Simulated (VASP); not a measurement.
# GaP in VASP: a series of runs

GaP is run at these levels: PBE; tasks: single point.

Program: VASP 6.6.1. These are calculated values, not measurements. Logs are shortened: lines on timing, memory, paths and dates and some standing lists are left out, and cuts for length are marked.

## (1) The cell of the first run

The cell holds a slab with vacuum, 2 atoms: a = 3.702 Å, b = 3.702 Å, c = 28.000 Å, α = 90.00°, β = 90.00°, γ = 120.00°.

## (2) Single point, PBE

The input, INCAR:

```
SYSTEM = GaP
PREC     = Accurate       ! precision mode
ENCUT    = 400            ! plane-wave cutoff, eV
EDIFF    = 1E-6           ! SCF threshold, eV
ISMEAR   = 0              ! smearing method
SIGMA    = 0.02           ! smearing width, eV
LREAL    = .FALSE.        ! projectors in reciprocal space
LASPH    = .TRUE.         ! aspherical terms in the spheres
NELM     = 120            ! most SCF steps
ALGO     = Normal         ! electronic algorithm
ISIF     = 2              ! what is computed and relaxed
LWAVE    = .FALSE.        ! write WAVECAR
LCHARG   = .FALSE.        ! write CHGCAR
LDIPOL   = .TRUE.       
IDIPOL   = 3            
DIPOL    = 0.5 0.5 0.500
GGA      = PE             ! functional
NBANDS   = 16             ! bands
GGA_COMPAT= .FALSE.      
NELMDL   = -8
```

The input, KPOINTS:

```
regular mesh
0
G
  9 9 1
  0 0 0
```

The input, POSCAR:

```
GaP
1.0
    3.7020000000      0.0000000000      0.0000000000
   -1.8510000000      3.2060260448      0.0000000000
    0.0000000000      0.0000000000     28.0000000000
Ga P
1 1
Direct
    0.3333333333      0.6666666667      0.5153035714
    0.6666666667      0.3333333333      0.4846964286
```

Potentials or basis: VASP PAW PBE potentials, release 64 (Ga_d, P).

The run is started by

```bash
> cat potpaw_PBE.64/Ga_d/POTCAR potpaw_PBE.64/P/POTCAR > POTCAR
> mpirun -np 1 vasp_std > vasp.out
```

OUTCAR:

```text
SYSTEM = GaP
   PREC = Accurate
   ENCUT = 400
   EDIFF = 1E-6
   ISMEAR = 0
   LREAL = .FALSE.
   LASPH = .TRUE.
   NELM = 120
   ISIF = 2
   GGA = PE
   NELMDL = -8

 ion  position               nearest neighbor table
   1  0.333  0.667  0.515-   2 2.30   2 2.30   2 2.30
   2  0.667  0.333  0.485-   1 2.30   1 2.30   1 2.30

  LATTYP: Found a hexagonal cell.
 ALAT       =     3.7020000000
 C/A-ratio  =     7.5634792004

  Lattice vectors:

 A1 = (   3.7020000000,   0.0000000000,   0.0000000000)
 A2 = (  -1.8510000000,   3.2060260448,   0.0000000000)
 A3 = (   0.0000000000,   0.0000000000,  28.0000000000)

Analysis of symmetry for initial positions (statically):
=====================================================================
 Subroutine PRICEL returns:
 Original cell was already a primitive cell.

 Routine SETGRP: Setting up the symmetry group for a
 hexagonal supercell.

 Subroutine GETGRP returns: Found  6 space group operations
 (whereof  6 operations were pure point group operations)
 out of a pool of 24 trial point group operations.

The static configuration has the point symmetry C_3v.

Analysis of symmetry for dynamics (positions and initial velocities):
=====================================================================
 Subroutine PRICEL returns:
 Original cell was already a primitive cell.

 Routine SETGRP: Setting up the symmetry group for a
 hexagonal supercell.

 Subroutine GETGRP returns: Found  6 space group operations
 (whereof  6 operations were pure point group operations)
 out of a pool of 24 trial point group operations.

The dynamic configuration has the point symmetry C_3v.

 Subroutine INISYM returns: Found  6 space group operations
 (whereof  6 operations are pure point group operations),
 and found     1 'primitive' translations

----------------------------------------------------------------------------------------

                                     Primitive cell

  volume of cell :     332.3238

  direct lattice vectors                    reciprocal lattice vectors
     3.702000000  0.000000000  0.000000000     0.270124257  0.155956313  0.000000000
    -1.851000000  3.206026045  0.000000000     0.000000000  0.311912625  0.000000000
     0.000000000  0.000000000 28.000000000     0.000000000  0.000000000  0.035714286

  length of vectors
     3.702000000  3.702000000 28.000000000     0.311912625  0.311912625  0.035714286

  position of ions in fractional coordinates (direct lattice)
     0.333333333  0.666666667  0.515303571
     0.666666667  0.333333333  0.484696429

  ion indices of the primitive-cell ions
   primitive index   ion index
                 1           1
                 2           2

----------------------------------------------------------------------------------------

 KPOINTS: regular mesh

Automatic generation of k-mesh.
 Grid dimensions read from file:
 generate k-points for:    9    9    1

 Generating k-lattice:

  Cartesian coordinates                     Fractional coordinates (reciprocal lattice)
     0.030013806  0.017328479  0.000000000     0.111111111  0.000000000  0.000000000
     0.000000000  0.034656958  0.000000000     0.000000000  0.111111111  0.000000000
     0.000000000  0.000000000  0.035714286     0.000000000  0.000000000  1.000000000

  Length of vectors
     0.034656958  0.034656958  0.035714286

  Shift w.r.t. Gamma in fractional coordinates (k-lattice)
     0.000000000  0.000000000  0.000000000

 Subroutine IBZKPT returns following result:
 ===========================================

 Found     12 irreducible k-points:

 Following reciprocal coordinates:
            Coordinates               Weight
  0.000000  0.000000  0.000000      1.000000
  0.111111  0.000000  0.000000      6.000000
  0.222222  0.000000  0.000000      6.000000
  0.333333  0.000000  0.000000      6.000000
  0.444444  0.000000  0.000000      6.000000
  0.111111  0.111111  0.000000      6.000000
  0.222222  0.111111  0.000000     12.000000
  0.333333  0.111111  0.000000     12.000000
  0.444444  0.111111  0.000000      6.000000
  0.222222  0.222222  0.000000      6.000000
  0.333333  0.222222  0.000000     12.000000
  0.333333  0.333333  0.000000      2.000000
   k-points           NKPTS =     12   k-points in BZ     NKDIM =     12   number of bands    NBANDS=     16
   number of dos      NEDOS =    301   number of ions     NIONS =      2
   total plane-waves  NPLWV = 110592
   dimension x,y,z NGX =    24 NGY =   24 NGZ =  192
   dimension x,y,z NGXF=    48 NGYF=   48 NGZF=  384
   ions per type =               1   1
   NGX,Y,Z   is equivalent  to a cutoff of  10.78, 10.78, 11.40 a.u.
   NGXF,Y,Z  is equivalent  to a cutoff of  21.56, 21.56, 22.80 a.u.
 SYSTEM =  GaP
   PREC   = accura    normal or accurate (medium, high low for compatibility)
   ISTART =      0    job   : 0-new  1-cont  2-samecut
   ICHARG =      2    charge: 1-file 2-atom 10-const
   ISPIN  =      1    spin polarized calculation?
   LNONCOLLINEAR =      F non collinear calculations
   LSORBIT =      F    spin-orbit coupling
   LASPH  =      T    aspherical Exc in radial PAW
   ENCUT  =  400.0 eV  29.40 Ry    5.42 a.u.   6.04  6.04 45.66*2*pi/ulx,y,z
   NELM   =    120;   NELMIN=  2; NELMDL= -8     # of ELM steps
   EDIFF  = 0.1E-05   stopping-criterion for ELM
   LREAL  =      F    real-space projection
   EDIFFG = 0.1E-04   stopping-criterion for IOM
   NSW    =      0    number of steps for IOM
   IBRION =     -1    ionic relax: 0-MD 1-quasi-New 2-CG
   NFREE  =      0    steps in history (QN), initial steepest desc. (CG)
   ISIF   =      2    stress and relaxation
   ISYM   =      2    0-nonsym 1-usesym 2-fastsym
   POTIM  = 0.5000    time-step for ionic-motion
   TEBEG  =    0.0;   TEEND  =   0.0 temperature during run
   PSTRESS=    0.0 pullay stress
   NELECT =      18.0000    total number of electrons
   NUPDOWN=      -1.0000    fix difference up-down
   EMIN   =  10.00;   EMAX   =-10.00  energy-range for DOS
   EFERMI =   0.00;   METHOD = LEGACY
   ISMEAR =     0;   SIGMA  =   0.02  broadening in eV -4-tet -1-fermi 0-gaus
   EFERMI_NEDOS =   21; number of points for ismear=-14 and -15
   IALGO  =     38    algorithm
   IMIX   =      4    mixing-type and parameters
     AMIX     =   0.40;   BMIX     =  1.00
     AMIX_MAG =   1.60;   BMIX_MAG =  1.00
  volume/ion in A,a.u.               =     166.16      1121.32
  Fermi-wavevector in a.u.,A,eV,Ry     =   0.619410  1.170516  5.220137  0.383669
  Thomas-Fermi vector in A             =   1.678198
   LORBIT       =      0    0 simple, 1 ext, 2 COOP (PROOUT), +10 PAW based schemes
   GGA     = PE    functional components
   LHFCALC =     F    Hartree Fock is set to
   AEXX    =    0.0000 exact exchange contribution
   IVDW    =     0    specifies the selected vdW correction
   LEPSILON=     F    determine dielectric tensor
   LRPA    =     F    only Hartree local field effects (RPA)
 non-spin polarized calculation
 Gauss-broadening in eV      SIGMA  =   0.02
  energy-cutoff  :      400.00
  volume of cell :      332.32
 maximum number of plane-waves:      6114
   NGX = 13   NGY = 13   NGZ = 91

 dipolmoment           0.000000      0.000000      0.000003 electrons x Angstroem

 number of electron      18.0000010 magnetization

 dipolmoment           0.000000      0.000000     -0.102061 electrons x Angstroem

 Free energy of the ion-electron system (eV)
  ---------------------------------------------------
  ext. energy  EPLUGINS =         0.00000000
  ---------------------------------------------------
  free energy    TOTEN  =        -7.93480355 eV

  energy without entropy =       -7.93480355  energy(sigma->0) =       -7.93480355

 E-fermi :  -3.0504     XC(G=0):  -1.6792

 val. band max:       -3.2018598847   @ k =   0.0000   0.0000   0.0000
 cond. band min:      -2.4041384527   @ k =   0.4444   0.1111   0.0000
 fundamental gap:      0.7977214320
 Fermi energy:        -3.0504255785

 k-point     1 :       0.0000    0.0000    0.0000
  band No.  band energies     occupation
      1     -17.9468      2.00000
      2     -17.8660      2.00000
      3     -17.8660      2.00000
      4     -17.7585      2.00000
      5     -17.7585      2.00000
      6     -14.8252      2.00000
[... 8 lines left out ...]
     15       1.7895      0.00000
     16       1.9320      0.00000

 k-point     2 :       0.1111    0.0000    0.0000
  band No.  band energies     occupation
      1     -17.9441      2.00000
      2     -17.8717      2.00000
      3     -17.8653      2.00000
      4     -17.7609      2.00000
      5     -17.7527      2.00000
      6     -14.6733      2.00000
[... 8 lines left out ...]
     15       1.8652      0.00000
     16       2.0560      0.00000

 k-point     3 :       0.2222    0.0000    0.0000
  band No.  band energies     occupation
      1     -17.9444      2.00000
      2     -17.8793      2.00000
      3     -17.8641      2.00000
      4     -17.7665      2.00000
      5     -17.7370      2.00000
      6     -14.2312      2.00000
[... 8 lines left out ...]
     15       2.2948      0.00000
     16       2.7793      0.00000

 k-point     4 :       0.3333    0.0000    0.0000
  band No.  band energies     occupation
      1     -17.9564      2.00000
      2     -17.8768      2.00000
      3     -17.8637      2.00000
      4     -17.7722      2.00000
      5     -17.7177      2.00000
      6     -13.5603      2.00000
[... 8 lines left out ...]
     15       3.1548      0.00000
     16       3.5069      0.00000
[... 96 lines left out ...]
 k-point    10 :       0.2222    0.2222    0.0000
  band No.  band energies     occupation
      1     -17.9566      2.00000
      2     -17.8745      2.00000
      3     -17.8670      2.00000
      4     -17.7680      2.00000
      5     -17.7195      2.00000
      6     -13.1898      2.00000
[... 8 lines left out ...]
     15       3.1462      0.00000
     16       3.6336      0.00000

 k-point    11 :       0.3333    0.2222    0.0000
  band No.  band energies     occupation
      1     -17.9621      2.00000
      2     -17.8721      2.00000
      3     -17.8668      2.00000
      4     -17.7661      2.00000
      5     -17.7168      2.00000
      6     -12.5959      2.00000
[... 8 lines left out ...]
     15       4.1407      0.00000
     16       4.3411      0.00000

 k-point    12 :       0.3333    0.3333    0.0000
  band No.  band energies     occupation
      1     -17.9616      2.00000
      2     -17.8744      2.00000
      3     -17.8646      2.00000
      4     -17.7612      2.00000
      5     -17.7218      2.00000
      6     -12.3469      2.00000
[... 8 lines left out ...]
     15       4.4126      0.00000
     16       5.2153      0.00000

------------------------ aborting loop because EDIFF is reached ----------------------------------------

 vacuum level on the upper side and lower side of the slab       (xc-potential included)        -0.774         0.751

  FORCE on cell =-STRESS in cart. coord.  units (eV):
  Direction    XX          YY          ZZ          XY          YZ          ZX
  --------------------------------------------------------------------------------------
  -------------------------------------------------------------------------------------
  Total        1.8544230      1.8544230     -1.0698073     -0.0000000      0.0000000      0.0000000
  in kB        8.9404193      8.9404193     -5.1576831     -0.0000000      0.0000000      0.0000000
  external PRESSURE =       4.2410518 kB  Pullay stress =       0.0000000 kB

 VOLUME and BASIS-vectors are now :
 -----------------------------------------------------------------------------
  energy-cutoff  :      400.00
  volume of cell :      332.32
      direct lattice vectors                 reciprocal lattice vectors
     3.702000000  0.000000000  0.000000000     0.270124257  0.155956313  0.000000000
    -1.851000000  3.206026045  0.000000000     0.000000000  0.311912625  0.000000000
     0.000000000  0.000000000 28.000000000     0.000000000  0.000000000  0.035714286

 POSITION                                       TOTAL-FORCE (eV/Angst)
 -----------------------------------------------------------------------------------
     -0.00000      2.13735     14.42850        -0.000000      0.000000     -1.185911
      1.85100      1.06868     13.57150         0.000000     -0.000000      1.185911
 -----------------------------------------------------------------------------------
    total drift:                                0.000001     -0.000001      0.000903

  FREE ENERGIE OF THE ION-ELECTRON SYSTEM (eV)
  ---------------------------------------------------
  free  energy   TOTEN  =        -7.9348035507 eV

  energy  without entropy=       -7.9348035507  energy(sigma->0) =       -7.93480355

 vacuum level on the upper side and lower side of the slab         0.303         1.861
```

Run time: 90 s. Hardware: 1 thread of Intel Xeon 8481C, shared host; peak memory 0.33 GiB.

Results:

| Property | Result |
| --- | --- |
| Free energy | -7.9348 eV |
| Largest force | 1.186 eV/Å |
| Band gap on the k mesh | 0.80 eV (least direct gap 1.36 eV) |

Forces on the atoms (eV/Å):
```
Ga   0.000  0.000 -1.186
P    0.000  0.000  1.186
```

Levels at points of the mesh, in eV from the valence-band top:
```csv
k point,band 6,band 7,band 8,band 9,band 10,band 11,band 12,band 13
"(0.00, 0.00, 0.00)",-11.62,-3.84,0.00,0.00,1.36,3.16,3.66,4.09
```

Caveat: semilocal functionals underestimate gaps, and a narrow one can read as zero.

[end of part 1 of 2]
